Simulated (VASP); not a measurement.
# HfO2 in VASP: notebook

HfO2 is run at these levels: PBE+D3(BJ); tasks: single point.

Everything below comes from runs of VASP 6.6.1. Logs are shortened: lines on timing, memory, paths and dates and some standing lists are left out, and cuts for length are marked.

### Step 1. The cell of the first run

The cell holds a slab with vacuum, 3 atoms: a = 3.243 Å, b = 3.243 Å, c = 32.000 Å, α = 90.00°, β = 90.00°, γ = 120.00°.

### Step 2. Single point, PBE+D3(BJ)

Input file INCAR:

```
ALGO     = Normal         # electronic algorithm
DIPOL    = 0.5 0.5 0.500
EDIFF    = 1E-6           # SCF threshold, eV
ENCUT    = 520            # plane-wave cutoff, eV
GGA      = PE             # functional
GGA_COMPAT= F            
IDIPOL   = 3            
ISIF     = 2              # what is computed and relaxed
ISMEAR   = 0              # smearing method
IVDW     = 12             # dispersion correction
LASPH    = T              # aspherical terms in the spheres
LCHARG   = F              # write CHGCAR
LDIPOL   = T            
LREAL    = F              # projectors in reciprocal space
LWAVE    = F              # write WAVECAR
NBANDS   = 18             # bands
NELM     = 120            # most SCF steps
NELMDL   = -8           
PREC     = Accurate       # precision mode
SIGMA    = 0.02           # smearing width, eV
```

Input file KPOINTS:

```
k-points
0
Gamma
  9 9 1
```

Input file POSCAR:

```
HfO2
1.0
    3.2430000000      0.0000000000      0.0000000000
   -1.6215000000      2.8085203845      0.0000000000
    0.0000000000      0.0000000000     32.0000000000
Hf O
1 2
Direct
    0.0000000000      0.0000000000      0.5000000000
    0.3333333333      0.6666666667      0.5293750000
    0.6666666667      0.3333333333      0.4706250000
```

Potentials or basis: VASP PAW PBE potentials, release 64 (Hf_pv, O).

Started as:

```bash
$ cat potpaw_PBE.64/Hf_pv/POTCAR potpaw_PBE.64/O/POTCAR > POTCAR
$ mpirun -np 1 vasp_std > vasp.out
```

OUTCAR:

```text
EDIFF = 1E-6
   ENCUT = 520
   GGA = PE
   ISIF = 2
   ISMEAR = 0
   IVDW = 12
   LASPH = T
   LREAL = F
   NELM = 120
   NELMDL = -8
   PREC = Accurate
 IVDW          = 12

 ion  position               nearest neighbor table
   1  0.000  0.000  0.500-   2 2.10   3 2.10   3 2.10   2 2.10   3 2.10   2 2.10
   2  0.333  0.667  0.529-   1 2.10   1 2.10   1 2.10
   3  0.667  0.333  0.471-   1 2.10   1 2.10   1 2.10

  LATTYP: Found a hexagonal cell.
 ALAT       =     3.2430000000
 C/A-ratio  =     9.8674067222

  Lattice vectors:

 A1 = (   3.2430000000,   0.0000000000,   0.0000000000)
 A2 = (  -1.6215000000,   2.8085203845,   0.0000000000)
 A3 = (   0.0000000000,   0.0000000000,  32.0000000000)

Analysis of symmetry for initial positions (statically):
=====================================================================
 Subroutine PRICEL returns:
 Original cell was already a primitive cell.

 Routine SETGRP: Setting up the symmetry group for a
 hexagonal supercell.

 Subroutine GETGRP returns: Found 12 space group operations
 (whereof 12 operations were pure point group operations)
 out of a pool of 24 trial point group operations.

The static configuration has the point symmetry D_3d.

Analysis of symmetry for dynamics (positions and initial velocities):
=====================================================================
 Subroutine PRICEL returns:
 Original cell was already a primitive cell.

 Routine SETGRP: Setting up the symmetry group for a
 hexagonal supercell.

 Subroutine GETGRP returns: Found 12 space group operations
 (whereof 12 operations were pure point group operations)
 out of a pool of 24 trial point group operations.

The dynamic configuration has the point symmetry D_3d.

 Subroutine INISYM returns: Found 12 space group operations
 (whereof 12 operations are pure point group operations),
 and found     1 'primitive' translations

----------------------------------------------------------------------------------------

                                     Primitive cell

  volume of cell :     291.4570

  direct lattice vectors                    reciprocal lattice vectors
     3.243000000  0.000000000  0.000000000     0.308356460  0.178029685  0.000000000
    -1.621500000  2.808520384  0.000000000     0.000000000  0.356059370  0.000000000
     0.000000000  0.000000000 32.000000000     0.000000000  0.000000000  0.031250000

  length of vectors
     3.243000000  3.243000000 32.000000000     0.356059370  0.356059370  0.031250000

  position of ions in fractional coordinates (direct lattice)
     0.000000000  0.000000000  0.500000000
     0.333333333  0.666666667  0.529375000
     0.666666667  0.333333333  0.470625000

  ion indices of the primitive-cell ions
   primitive index   ion index
                 1           1
                 2           2
                 3           3

----------------------------------------------------------------------------------------

 KPOINTS: k-points

Automatic generation of k-mesh.
 Grid dimensions read from file:
 generate k-points for:    9    9    1

 Generating k-lattice:

  Cartesian coordinates                     Fractional coordinates (reciprocal lattice)
     0.034261829  0.019781076  0.000000000     0.111111111 -0.000000000  0.000000000
     0.000000000  0.039562152  0.000000000     0.000000000  0.111111111  0.000000000
     0.000000000  0.000000000  0.031250000     0.000000000  0.000000000  1.000000000

  Length of vectors
     0.039562152  0.039562152  0.031250000

  Shift w.r.t. Gamma in fractional coordinates (k-lattice)
     0.000000000  0.000000000  0.000000000

 Subroutine IBZKPT returns following result:
 ===========================================

 Found     12 irreducible k-points:

 Following reciprocal coordinates:
            Coordinates               Weight
  0.000000  0.000000  0.000000      1.000000
  0.111111  0.000000  0.000000      6.000000
  0.222222  0.000000  0.000000      6.000000
  0.333333  0.000000  0.000000      6.000000
  0.444444  0.000000  0.000000      6.000000
  0.111111  0.111111  0.000000      6.000000
  0.222222  0.111111  0.000000     12.000000
  0.333333  0.111111  0.000000     12.000000
  0.444444  0.111111  0.000000      6.000000
  0.222222  0.222222  0.000000      6.000000
  0.333333  0.222222  0.000000     12.000000
  0.333333  0.333333  0.000000      2.000000
   k-points           NKPTS =     12   k-points in BZ     NKDIM =     12   number of bands    NBANDS=     18
   number of dos      NEDOS =    301   number of ions     NIONS =      3
   total plane-waves  NPLWV = 138240
   dimension x,y,z NGX =    24 NGY =   24 NGZ =  240
   dimension x,y,z NGXF=    48 NGYF=   48 NGZF=  480
   ions per type =               1   2
   NGX,Y,Z   is equivalent  to a cutoff of  12.30, 12.30, 12.47 a.u.
   NGXF,Y,Z  is equivalent  to a cutoff of  24.61, 24.61, 24.94 a.u.
 SYSTEM =  unknown system
   PREC   = accura    normal or accurate (medium, high low for compatibility)
   ISTART =      0    job   : 0-new  1-cont  2-samecut
   ICHARG =      2    charge: 1-file 2-atom 10-const
   ISPIN  =      1    spin polarized calculation?
   LNONCOLLINEAR =      F non collinear calculations
   LSORBIT =      F    spin-orbit coupling
   LASPH  =      T    aspherical Exc in radial PAW
   ENCUT  =  520.0 eV  38.22 Ry    6.18 a.u.   6.03  6.03 59.50*2*pi/ulx,y,z
   NELM   =    120;   NELMIN=  2; NELMDL= -8     # of ELM steps
   EDIFF  = 0.1E-05   stopping-criterion for ELM
   LREAL  =      F    real-space projection
   EDIFFG = 0.1E-04   stopping-criterion for IOM
   NSW    =      0    number of steps for IOM
   IBRION =     -1    ionic relax: 0-MD 1-quasi-New 2-CG
   NFREE  =      0    steps in history (QN), initial steepest desc. (CG)
   ISIF   =      2    stress and relaxation
   ISYM   =      2    0-nonsym 1-usesym 2-fastsym
   POTIM  = 0.5000    time-step for ionic-motion
   TEBEG  =    0.0;   TEEND  =   0.0 temperature during run
   PSTRESS=    0.0 pullay stress
   NELECT =      22.0000    total number of electrons
   NUPDOWN=      -1.0000    fix difference up-down
   EMIN   =  10.00;   EMAX   =-10.00  energy-range for DOS
   EFERMI =   0.00;   METHOD = LEGACY
   ISMEAR =     0;   SIGMA  =   0.02  broadening in eV -4-tet -1-fermi 0-gaus
   EFERMI_NEDOS =   21; number of points for ismear=-14 and -15
   IALGO  =     38    algorithm
   IMIX   =      4    mixing-type and parameters
     AMIX     =   0.40;   BMIX     =  1.00
     AMIX_MAG =   1.60;   BMIX_MAG =  1.00
  volume/ion in A,a.u.               =      97.15       655.62
  Fermi-wavevector in a.u.,A,eV,Ry     =   0.691870  1.307444  6.512884  0.478683
  Thomas-Fermi vector in A             =   1.773642
   LORBIT       =      0    0 simple, 1 ext, 2 COOP (PROOUT), +10 PAW based schemes
   GGA     = PE    functional components
   LHFCALC =     F    Hartree Fock is set to
   AEXX    =    0.0000 exact exchange contribution
   IVDW    =    12    specifies the selected vdW correction
   LEPSILON=     F    determine dielectric tensor
   LRPA    =     F    only Hartree local field effects (RPA)
 non-spin polarized calculation
 Gauss-broadening in eV      SIGMA  =   0.02
  energy-cutoff  :      520.00
  volume of cell :      291.46
 maximum number of plane-waves:      7944
   NGX = 13   NGY = 13   NGZ =119

 dipolmoment           0.000000      0.000000      0.000000 electrons x Angstroem

 number of electron      22.0000005 magnetization

 dipolmoment           0.000000      0.000000     -0.000000 electrons x Angstroem

 Free energy of the ion-electron system (eV)
  ---------------------------------------------------
  ext. energy  EPLUGINS =         0.00000000
  ---------------------------------------------------
  free energy    TOTEN  =       -29.83001859 eV

  energy without entropy =      -29.83001859  energy(sigma->0) =      -29.83001859

 E-fermi :  -6.4573     XC(G=0):  -1.7494

 val. band max:       -6.5555959397   @ k =   0.2222   0.1111   0.0000
 cond. band min:      -1.5081076124   @ k =   0.3333   0.3333   0.0000
 fundamental gap:      5.0474883273
 Fermi energy:        -6.4573415288

 k-point     1 :       0.0000    0.0000    0.0000
  band No.  band energies     occupation
      1     -35.5659      2.00000
      2     -35.0813      2.00000
      3     -35.0813      2.00000
      4     -23.7101      2.00000
      5     -21.7370      2.00000
      6     -10.2547      2.00000
[... 10 lines left out ...]
     17       1.2650      0.00000
     18       1.4328      0.00000

 k-point     2 :       0.1111    0.0000    0.0000
  band No.  band energies     occupation
      1     -35.5460      2.00000
      2     -35.1859      2.00000
      3     -35.0993      2.00000
      4     -23.5080      2.00000
      5     -21.8637      2.00000
      6     -10.1720      2.00000
[... 10 lines left out ...]
     17       1.4885      0.00000
     18       1.6517      0.00000

 k-point     3 :       0.2222    0.0000    0.0000
  band No.  band energies     occupation
      1     -35.5022      2.00000
      2     -35.4314      2.00000
      3     -35.1447      2.00000
      4     -23.0362      2.00000
      5     -22.1303      2.00000
      6      -9.9994      2.00000
[... 10 lines left out ...]
     17       2.1815      0.00000
     18       2.3159      0.00000

 k-point     4 :       0.3333    0.0000    0.0000
  band No.  band energies     occupation
      1     -35.7133      2.00000
      2     -35.4298      2.00000
      3     -35.1957      2.00000
      4     -22.8158      2.00000
      5     -22.0897      2.00000
      6     -10.3136      2.00000
[... 123 lines left out ...]
      4     -22.4745      2.00000
      5     -22.3086      2.00000
      6      -9.8989      2.00000
[... 10 lines left out ...]
     17       3.9624      0.00000
     18       4.0102      0.00000

 k-point    11 :       0.3333    0.2222    0.0000
  band No.  band energies     occupation
      1     -35.7672      2.00000
      2     -35.4496      2.00000
      3     -35.3745      2.00000
      4     -22.5624      2.00000
      5     -22.0739      2.00000
      6     -10.1138      2.00000
[... 10 lines left out ...]
     17       4.6075      0.00000
     18       5.2242      0.00000

 k-point    12 :       0.3333    0.3333    0.0000
  band No.  band energies     occupation
      1     -35.6364      2.00000
      2     -35.6364      2.00000
      3     -35.3683      2.00000
      4     -22.2928      2.00000
      5     -22.2928      2.00000
      6      -9.5384      2.00000
[... 10 lines left out ...]
     17       5.3675      0.00000
     18       6.2172      0.00000

------------------------ aborting loop because EDIFF is reached ----------------------------------------

 vacuum level on the upper side and lower side of the slab       (xc-potential included)        -0.008        -0.008

 Edisp (eV)   -0.32180

 E8    (eV) :    -0.1455

  FORCE on cell =-STRESS in cart. coord.  units (eV):
  Direction    XX          YY          ZZ          XY          YZ          ZX
  --------------------------------------------------------------------------------------
  -------------------------------------------------------------------------------------
  Total       0.10528     0.10528     0.66231     0.00000     0.00000     0.00000
  in kB       0.57875     0.57875     3.64082     0.00000     0.00000     0.00000
  external pressure =        1.60 kB  Pullay stress =        0.00 kB

 VOLUME and BASIS-vectors are now :
 -----------------------------------------------------------------------------
  energy-cutoff  :      520.00
  volume of cell :      291.46
      direct lattice vectors                 reciprocal lattice vectors
     3.243000000  0.000000000  0.000000000     0.308356460  0.178029685  0.000000000
    -1.621500000  2.808520384  0.000000000     0.000000000  0.356059370  0.000000000
     0.000000000  0.000000000 32.000000000     0.000000000  0.000000000  0.031250000

 POSITION                                       TOTAL-FORCE (eV/Angst)
 -----------------------------------------------------------------------------------
      0.00000      0.00000     16.00000         0.000000      0.000000      0.000000
     -0.00000      1.87235     16.94000         0.000000     -0.000000      0.377810
      1.62150      0.93617     15.06000        -0.000000      0.000000     -0.377810
 -----------------------------------------------------------------------------------
    total drift:                                0.000000      0.000000     -0.000000

  FREE ENERGIE OF THE ION-ELECTRON SYSTEM (eV)
  ---------------------------------------------------
  free  energy   TOTEN  =       -30.1518139985 eV

  energy  without entropy=      -30.1518139985  energy(sigma->0) =      -30.15181400

 vacuum level on the upper side and lower side of the slab         1.230         1.230
```

Run time: 1.8 min. Hardware: 1 thread of Intel Xeon 8481C, shared host; peak memory 0.4 GiB.

What came out:

| Quantity | Value |
| --- | --- |
| Free energy | -30.1518 eV |
| Largest force | 0.378 eV/Å |
| Band gap on the k mesh | 5.05 eV (least direct gap 5.24 eV) |
| Dispersion energy per atom | -0.107 eV |

Forces on the atoms (eV/Å):
```
Hf   0.000  0.000  0.000
O    0.000  0.000  0.378
O    0.000  0.000 -0.378
```

Levels at points of the mesh, in eV from the valence-band top:
```csv
k point,band 9,band 10,band 11,band 12,band 13,band 14
"(0.00, 0.00, 0.00)",-0.66,-0.23,-0.23,5.22,5.22,5.55
```

Caveat: spin-orbit coupling is left out, which moves the levels of the heavy elements.

(Part 1 of 2 ends here.)
